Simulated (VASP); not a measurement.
# Si (P6/mmm) in VASP: notebook

Si is run at these levels: r2SCAN; tasks: relaxation of cell and atoms.

All numbers are computed with VASP 6.6.1; they aren't measurements. Logs are shortened: lines on timing, memory, paths and dates and some standing lists are left out, and cuts for length are marked.

## (1) The cell of the first run

Symmetry: P6/mmm, No. 191, hexagonal system. Conventional cell: a = 2.527 Å, b = 2.527 Å, c = 2.373 Å, α = 90.00°, β = 90.00°, γ = 120.00°. Si (site symmetry 6/mmm) has 8 Si at 2.37 to 2.53 Å within 3.1 Å.

This isn't the form of Si at room conditions, which is diamond.

## (2) Relaxation of cell and atoms, r2SCAN, target pressure 30 GPa, at which the enthalpy is minimised

The input, POSCAR:

```
Si
1.0
    2.5270000000      0.0000000000      0.0000000000
   -1.2635000000      2.1884462000      0.0000000000
    0.0000000000      0.0000000000      2.3730000000
Si
1
Direct
    0.0000000000      0.0000000000      0.0000000000
```

The input, INCAR.step1:

```
SYSTEM = Si
PREC = Accurate
ENCUT = 550
ISMEAR = 1
SIGMA = 0.1
LREAL = .False.
LASPH = .True.
NELM = 120
GGA = PE
ALGO = Normal
EDIFF = 1E-5
LWAVE = .True.
LCHARG = .False.
GGA_COMPAT = .False.
IBRION = 2
ISIF = 3
EDIFFG = -0.005
NELMIN = 4
NSW = 100
```

The input, INCAR.step2:

```
SYSTEM = Si
PREC = Accurate
ENCUT = 550
EDIFF = 1E-7
ISMEAR = 1
SIGMA = 0.1
LREAL = .False.
LASPH = .True.
NELM = 120
ALGO = Normal
ISIF = 3
LWAVE = .False.
LCHARG = .False.
METAGGA = R2SCAN
LMIXTAU = .True.
IBRION = 2
NSW = 50
EDIFFG = -0.01
PSTRESS = 300.0
ISTART = 1
GGA_COMPAT = .False.
NELMIN = 4
```

The input, KPOINTS:

```
Automatic mesh
0
Gamma
  13 13 12
  0 0 0
```

Potentials or basis: VASP PAW PBE potentials, release 64 (Si).

Command:

```sh
> cat potpaw_PBE.64/Si/POTCAR > POTCAR
> cp INCAR.step1 INCAR
> mpirun -np 1 vasp_std > vasp.out
> cp INCAR.step2 INCAR
> mpirun -np 1 vasp_std > vasp.out
```

OUTCAR:

```text
SYSTEM = Si
   PREC = Accurate
   ENCUT = 550
   EDIFF = 1E-7
   ISMEAR = 1
   LREAL = .False.
   LASPH = .True.
   NELM = 120
   ISIF = 3
   METAGGA = R2SCAN
   IBRION = 2
   NSW = 50
   EDIFFG = -0.01
   PSTRESS = 300.0
   ISTART = 1
   NELMIN = 4

 ion  position               nearest neighbor table
   1  0.000  0.000  0.000-

  LATTYP: Found a hexagonal cell.
 ALAT       =     2.5270000000
 C/A-ratio  =     0.9390581717

  Lattice vectors:

 A1 = (   2.5270000000,   0.0000000000,   0.0000000000)
 A2 = (  -1.2635000000,   2.1884462000,   0.0000000000)
 A3 = (   0.0000000000,   0.0000000000,   2.3730000000)

Analysis of symmetry for initial positions (statically):
=====================================================================
 Subroutine PRICEL returns:
 Original cell was already a primitive cell.

 Routine SETGRP: Setting up the symmetry group for a
 hexagonal supercell.

 Subroutine GETGRP returns: Found 24 space group operations
 (whereof 24 operations were pure point group operations)
 out of a pool of 24 trial point group operations.

The static configuration has the point symmetry D_6h.

Analysis of symmetry for dynamics (positions and initial velocities):
=====================================================================
 Subroutine PRICEL returns:
 Original cell was already a primitive cell.

 Routine SETGRP: Setting up the symmetry group for a
 hexagonal supercell.

 Subroutine GETGRP returns: Found 24 space group operations
 (whereof 24 operations were pure point group operations)
 out of a pool of 24 trial point group operations.

The dynamic configuration has the point symmetry D_6h.

 Subroutine INISYM returns: Found 24 space group operations
 (whereof 24 operations are pure point group operations),
 and found     1 'primitive' translations

----------------------------------------------------------------------------------------

                                     Primitive cell

  volume of cell :      13.1232

  direct lattice vectors                    reciprocal lattice vectors
     2.527000000  0.000000000  0.000000000     0.395726157  0.228472603  0.000000000
    -1.263500000  2.188446200  0.000000000     0.000000000  0.456945206  0.000000000
     0.000000000  0.000000000  2.373000000     0.000000000  0.000000000  0.421407501

  length of vectors
[... 90 lines left out ...]
   PSTRESS=  300.0 pullay stress
   NELECT =       4.0000    total number of electrons
   NUPDOWN=      -1.0000    fix difference up-down
   EMIN   =  10.00;   EMAX   =-10.00  energy-range for DOS
   EFERMI =   0.00;   METHOD = LEGACY
   ISMEAR =     1;   SIGMA  =   0.10  broadening in eV -4-tet -1-fermi 0-gaus
   EFERMI_NEDOS =   21; number of points for ismear=-14 and -15
   IALGO  =     38    algorithm
   IMIX   =      4    mixing-type and parameters
     AMIX     =   0.40;   BMIX     =  1.00
     AMIX_MAG =   1.60;   BMIX_MAG =  1.00
  volume/ion in A,a.u.               =      13.12        88.56
  Fermi-wavevector in a.u.,A,eV,Ry     =   1.101747  2.082000 16.515384  1.213846
  Thomas-Fermi vector in A             =   2.238179
   LORBIT       =      0    0 simple, 1 ext, 2 COOP (PROOUT), +10 PAW based schemes
   METAGGA = R2SCAN    functional components
   LHFCALC =     F    Hartree Fock is set to
   AEXX    =    0.0000 exact exchange contribution
   IVDW    =     0    specifies the selected vdW correction
   LEPSILON=     F    determine dielectric tensor
   LRPA    =     F    only Hartree local field effects (RPA)
 conjugate gradient relaxation of ions
 non-spin polarized calculation
 Methfessel and Paxton  Order N= 1 SIGMA  =   0.10
  energy-cutoff  :      550.00
  volume of cell :       13.12
 maximum number of plane-waves:       399
 NGX is ok and might be reduce to    20

--------------------------------------- Ionic step        1  -------------------------------------------

 number of electron       4.0000000 magnetization

 Free energy of the ion-electron system (eV)
  ---------------------------------------------------
  ext. energy  EPLUGINS =         0.00000000
  ---------------------------------------------------
  free energy    TOTEN  =        -8.22874403 eV

  energy without entropy =       -8.22804939  energy(sigma->0) =       -8.22851249

------------------------ aborting loop because EDIFF is reached ----------------------------------------

  FORCE on cell =-STRESS in cart. coord.  units (eV):
  Direction    XX          YY          ZZ          XY          YZ          ZX
  --------------------------------------------------------------------------------------
  -------------------------------------------------------------------------------------
  Total        1.4033110      1.4033110      1.8824456      0.0000000      0.0000000      0.0000000
  in kB      171.3269355    171.3269362    229.8233610      0.0000000      0.0000000      0.0000000
  external PRESSURE =    -109.1742558 kB  Pullay stress =     300.0000000 kB
[... 172 lines left out ...]
--------------------------------------- Ionic step        6  -------------------------------------------

 number of electron       4.0000000 magnetization

 Free energy of the ion-electron system (eV)
  ---------------------------------------------------
  ext. energy  EPLUGINS =         0.00000000
  ---------------------------------------------------
  free energy    TOTEN  =        -8.12814216 eV

  energy without entropy =       -8.12704646  energy(sigma->0) =       -8.12777693

 E-fermi :  11.9545     XC(G=0): -12.4208

 val. band max:       11.9132640328   @ k =   0.2308   0.0769   0.2500
 cond. band min:      11.9628496872   @ k =   0.4615   0.0000   0.4167
 fundamental gap:      0.0495856544
 Fermi energy:        11.9544795136

 k-point     1 :       0.0000    0.0000    0.0000
  band No.  band energies     occupation
      1      -4.5714      2.00000
      2      19.8605      0.00000
      3      21.2958      0.00000
      4      25.3656      0.00000
      5      25.3656      0.00000
      6      25.8372      0.00000
[... 199 lines left out ...]
 k-point    24 :       0.1538   -0.0000    0.0833
  band No.  band energies     occupation
      1      -3.5922      2.00000
      2      16.6016      0.00000
      3      19.4466      0.00000
      4      22.0662      0.00000
      5      23.6656      0.00000
      6      28.0424      0.00000

 [... further k-points ...]

------------------------ aborting loop because EDIFF is reached ----------------------------------------

  FORCE on cell =-STRESS in cart. coord.  units (eV):
  Direction    XX          YY          ZZ          XY          YZ          ZX
  --------------------------------------------------------------------------------------
  -------------------------------------------------------------------------------------
  Total        2.3267049      2.3267049      2.3311793      0.0000000      0.0000000      0.0000000
  in kB      299.5050948    299.5050963    300.0810559      0.0000000      0.0000000      0.0000000
  external PRESSURE =      -0.3029177 kB  Pullay stress =     300.0000000 kB
[... 20 lines left out ...]
  energy  without entropy=       -8.1270464641  energy(sigma->0) =       -8.12777693

  enthalpy is  TOTEN    =        -5.7975925796 eV   P V=        2.3305495794

 reached required accuracy - stopping structural energy minimisation
```

OUTCAR.step1:

```text
SYSTEM = Si
   PREC = Accurate
   ENCUT = 550
   ISMEAR = 1
   LREAL = .False.
   LASPH = .True.
   NELM = 120
   GGA = PE
   EDIFF = 1E-5
   IBRION = 2
   ISIF = 3
   EDIFFG = -0.005
   NELMIN = 4
   NSW = 100

[... 670 lines left out ...]
 cond. band min:       9.2912734458   @ k =   0.2308   0.1538   0.2500
 fundamental gap:      0.0678836454
 Fermi energy:         9.2808472811

 k-point     1 :       0.0000    0.0000    0.0000
  band No.  band energies     occupation
      1      -4.5692      2.00000
      2      16.7260      0.00000
      3      16.9220      0.00000
      4      19.4808      0.00000
      5      19.4808      0.00000
      6      21.5359      0.00000
[... 235 lines left out ...]
  FREE ENERGIE OF THE ION-ELECTRON SYSTEM (eV)
  ---------------------------------------------------
  free  energy   TOTEN  =        -5.1162049998 eV

  energy  without entropy=       -5.1158615909  energy(sigma->0) =       -5.11609053

 reached required accuracy - stopping structural energy minimisation
```

Run time: 3.2 min. Hardware: 1 thread of Intel Xeon (Emerald Rapids), shared host; peak memory 0.13 GiB.

Results:

```yaml
Free_energy: -8.1281 eV
Relaxed_volume: 12.45 Å³/atom
Relaxed_cell: a = 2.472 Å, b = 2.472 Å, c = 2.352 Å, α = 90.00°, β = 90.00°, γ = 120.00°
Space_group_after_relaxing_to_0.1_Å: P6/mmm (No. 191)
Energy_change_on_relaxing_the_run_minimises_the_enthalpy: +100.6 meV/atom
Ionic_steps: 6
Pressure_after_relaxing: 30.0 GPa
Band_gap_on_the_k_mesh: zero (bands 2 and 3 overlap by 12.72 eV)
```

The path:
| step | energy change (eV) | largest force (eV/Å) | pressure (GPa) | volume (Å³) |
| --- | --- | --- | --- | --- |
| 1 | 0.0000 | 0.0000 | 19.08 | 13.12 |
| 2 | 0.3381 | 0.0000 | 51.05 | 11.49 |
| 3 | 0.1003 | 0.0000 | 29.94 | 12.45 |
| 4 | 0.1028 | 0.0000 | 30.20 | 12.44 |
| 5 | 0.0996 | 0.0000 | 29.85 | 12.45 |
| 6 | 0.1006 | 0.0000 | 29.97 | 12.45 |

Final structure:
```
CELL_PARAMETERS angstrom
2.47204 0.00000 0.00000
-1.23602 2.14085 0.00000
0.00000 0.00000 2.35183
ATOMIC_POSITIONS crystal
Si 0.00000 0.00000 0.00000
```

Caveat: the cell is relaxed towards a set pressure, so the run minimises the enthalpy, not the energy; the PAW data sets were made with another functional, which shifts forces and pressure a little.

## (3) Relaxation of cell and atoms, r2SCAN

POSCAR is that of step 2.

The input, INCAR.step1:

```
SYSTEM = Si
ALGO = Normal
EDIFF = 1E-5
EDIFFG = -0.005
ENCUT = 550
GGA = PE
GGA_COMPAT = .FALSE.
IBRION = 2
ISIF = 3
ISMEAR = 1
LASPH = .TRUE.
LCHARG = .FALSE.
LREAL = .FALSE.
LWAVE = .TRUE.
NELM = 120
NELMIN = 4
NSW = 100
PREC = Accurate
SIGMA = 0.1
```

The input, INCAR.step2:

```
SYSTEM = Si
ALGO = Normal
EDIFF = 1E-7
EDIFFG = -0.01
ENCUT = 550
GGA_COMPAT = .FALSE.
IBRION = 2
ISIF = 3
ISMEAR = 1
ISTART = 1
LASPH = .TRUE.
LCHARG = .FALSE.
LMIXTAU = .TRUE.
LREAL = .FALSE.
LWAVE = .FALSE.
METAGGA = R2SCAN
NELM = 120
NELMIN = 4
NSW = 50
PREC = Accurate
SIGMA = 0.1
```

The input, KPOINTS:

```
k-points
0
G
  13 13 12
  0 0 0
```

Potentials or basis: VASP PAW PBE potentials, release 64 (Si).

Command:

```sh
> cat potpaw_PBE.64/Si/POTCAR > POTCAR
> cp INCAR.step1 INCAR
> mpirun -np 1 vasp_std > vasp.out
> cp INCAR.step2 INCAR
> mpirun -np 1 vasp_std > vasp.out
```

OUTCAR:

```text
SYSTEM = Si
   EDIFF = 1E-7
   EDIFFG = -0.01
   ENCUT = 550
   IBRION = 2
   ISIF = 3
   ISMEAR = 1
   ISTART = 1
   LASPH = .TRUE.
   LREAL = .FALSE.
   METAGGA = R2SCAN
   NELM = 120
   NELMIN = 4
   NSW = 50
   PREC = Accurate

 ion  position               nearest neighbor table
   1  0.000  0.000  0.000-

  LATTYP: Found a hexagonal cell.
 ALAT       =     2.5270000000
 C/A-ratio  =     0.9390581717

  Lattice vectors:

 A1 = (   2.5270000000,   0.0000000000,   0.0000000000)
 A2 = (  -1.2635000000,   2.1884462000,   0.0000000000)
 A3 = (   0.0000000000,   0.0000000000,   2.3730000000)

Analysis of symmetry for initial positions (statically):
=====================================================================
 Subroutine PRICEL returns:
 Original cell was already a primitive cell.

 Routine SETGRP: Setting up the symmetry group for a
 hexagonal supercell.

 Subroutine GETGRP returns: Found 24 space group operations
 (whereof 24 operations were pure point group operations)
 out of a pool of 24 trial point group operations.

The static configuration has the point symmetry D_6h.

Analysis of symmetry for dynamics (positions and initial velocities):
=====================================================================
 Subroutine PRICEL returns:
[... 138 lines left out ...]
 conjugate gradient relaxation of ions
 non-spin polarized calculation
 Methfessel and Paxton  Order N= 1 SIGMA  =   0.10
  energy-cutoff  :      550.00
  volume of cell :       13.12
 maximum number of plane-waves:       399
 NGX is ok and might be reduce to    20

--------------------------------------- Ionic step        1  -------------------------------------------

 number of electron       4.0000000 magnetization

 Free energy of the ion-electron system (eV)
  ---------------------------------------------------
  ext. energy  EPLUGINS =         0.00000000
  ---------------------------------------------------
  free energy    TOTEN  =        -8.22874403 eV

  energy without entropy =       -8.22804939  energy(sigma->0) =       -8.22851249

 E-fermi :  11.2502     XC(G=0): -12.1738

 val. band max:       11.2044223168   @ k =   0.4615   0.0000   0.4167
 cond. band min:      11.2533203663   @ k =   0.3077   0.2308   0.3333
 fundamental gap:      0.0488980495
 Fermi energy:        11.2501545878

 k-point     1 :       0.0000    0.0000    0.0000
  band No.  band energies     occupation
      1      -4.7830      2.00000
      2      19.2068      0.00000
      3      20.5852      0.00000
      4      23.5976      0.00000
      5      23.5976      0.00000
      6      24.6811      0.00000
[... 416 lines left out ...]
--------------------------------------- Ionic step        7  -------------------------------------------

 number of electron       3.9999999 magnetization

 Free energy of the ion-electron system (eV)
  ---------------------------------------------------
  ext. energy  EPLUGINS =         0.00000000
  ---------------------------------------------------
  free energy    TOTEN  =        -8.32533262 eV

  energy without entropy =       -8.32553647  energy(sigma->0) =       -8.32540057

 E-fermi :   9.4474     XC(G=0): -11.5899

 val. band max:        9.4440706667   @ k =   0.4615   0.0769   0.4167
 cond. band min:       9.4949991785   @ k =   0.3846   0.2308   0.3333
 fundamental gap:      0.0509285118
 Fermi energy:         9.4473672162

 k-point     1 :       0.0000    0.0000    0.0000
  band No.  band energies     occupation
      1      -5.2783      2.00000
      2      17.2904      0.00000
      3      17.6167      0.00000
      4      20.4534      0.00000
      5      20.4534      0.00000
      6      22.4841      0.00000
[... 235 lines left out ...]
  FREE ENERGIE OF THE ION-ELECTRON SYSTEM (eV)
  ---------------------------------------------------
  free  energy   TOTEN  =        -8.3253326160 eV

  energy  without entropy=       -8.3255364742  energy(sigma->0) =       -8.32540057

 reached required accuracy - stopping structural energy minimisation
```

It took 4.1 min on 1 thread of Intel Xeon 8481C, shared host; peak memory 0.13 GiB.

What came out:

* Free energy: -8.3253 eV
* Relaxed volume: 14.93 Å³/atom
* Relaxed cell: a = 2.632 Å, b = 2.632 Å, c = 2.490 Å, α = 90.00°, β = 90.00°, γ = 120.00°
* Space group after relaxing (to 0.1 Å): P6/mmm (No. 191)
* Energy gained by relaxing: 96.6 meV/atom
* Ionic steps: 7
* Pressure after relaxing: 0.1 GPa
* Band gap on the k mesh: zero (bands 2 and 3 overlap by 11.78 eV)

Step by step:
| step | energy change (eV) | largest force (eV/Å) | pressure (GPa) | volume (Å³) |
| --- | --- | --- | --- | --- |
| 1 | 0.0000 | 0.0000 | 19.08 | 13.12 |
| 2 | -0.0557 | 0.0000 | -8.19 | 16.32 |
| 3 | -0.0962 | 0.0000 | 0.18 | 14.91 |
| 4 | -0.0962 | 0.0000 | -0.11 | 14.95 |
| 5 | -0.0964 | 0.0000 | -0.36 | 14.99 |
| 6 | -0.0966 | 0.0000 | -0.25 | 14.98 |
| 7 | -0.0966 | 0.0000 | 0.07 | 14.93 |

Final structure:
```yaml
crystal:
  lattice:
    - [2.63162, 0.00000, 0.00000]
    - [-1.31581, 2.27905, 0.00000]
    - [0.00000, 0.00000, 2.48959]
  atoms:
    - { symbol: Si, position: [0.00000, 0.00000, 0.00000] }
```

Levels at points of the mesh, in eV from the Fermi level:
| k point | band 1 | band 2 | band 3 | band 4 | band 5 | band 6 |
| --- | --- | --- | --- | --- | --- | --- |
| (0.00, 0.00, 0.00) | -14.73 | 7.84 | 8.17 | 11.01 | 11.01 | 13.04 |
| (0.00, 0.00, 0.50) | -9.74 | -7.43 | 14.83 | 14.83 | 15.82 | 15.82 |

Caveat: the PAW data sets were made with another functional, which shifts forces and pressure a little. Zero-point motion and thermal expansion aren't in these numbers.

The gap in the log of VASP goes by the Fermi energy; the results here count the filled bands.